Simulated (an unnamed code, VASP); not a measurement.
Two plane-wave programs on As

```xyz
6
Lattice="7.0035 0.0000 0.0000 -3.5017 6.0652 0.0000 0.0000 0.0000 3.8033" Properties=species:S:1:pos:R:3 pbc="T T T"
As    2.3289    0.0000    1.9016
As   -1.1645    2.0169    3.1694
As    2.3373    4.0483    0.6339
As    4.6746    0.0000    1.9016
As   -2.3373    4.0483    3.1694
As    1.1645    2.0169    0.6339
```

Alike in both runs: functional PBE; k mesh 3 × 3 × 4; occupations gaussian, width 0.1 eV; no spin polarisation.

The unnamed code relaxed the structure, and its values are those at the end. VASP's run is a single point on that final structure, the one shown.

|  | VASP | unnamed code |
| --- | --- | --- |
| version | VASP 6.6.1 | unnamed code |
| potentials or method | VASP PAW PBE potentials, release 64 (As) | scalar-relativistic, plane waves, PAW |
| plane-wave cutoff (eV) | 520 | 420 |
| valence electrons in the cell | 30 | 90 |

The unnamed code gave:

```
gap on the k mesh at the Fermi level (eV) : none
pressure (GPa)                            : 0.1
rms of the force components (eV/Å)        : 0.017
```

Question: Which values does VASP return?

Answer: gap on the k mesh at the Fermi level (eV): none; pressure (GPa): 0.3; rms of the force components (eV/Å): 0.043.

A gap of «none» marks a metal or a gap that the smearing closes. VASP's potentials hold 30 valence electrons a cell and the unnamed code's 90, so a difference there can come from the potentials and not from the codes.

The k mesh is coarse, so the values compare programs but aren't converged.

How long it took:

|  | unnamed code | VASP |
| --- | --- | --- |
| wall time | 109 s | not given |
| run on | 1 thread | 1 core |
| processor | Intel Xeon at 2.5 GHz (Skylake/Cascade Lake) | AMD EPYC 7571 |
| launch command | `dft run input.yaml --threads 1 --pin off --max-ram 2560MiB --backend cpu --events-out ev --progress --plain --runs-dir out` | `mpirun -np 1 vasp_std > vasp.out` |

Each run was timed once on a shared host, so it is rough. The unnamed code's time covers its whole relaxation, of 9 steps. The unnamed code was a development build.
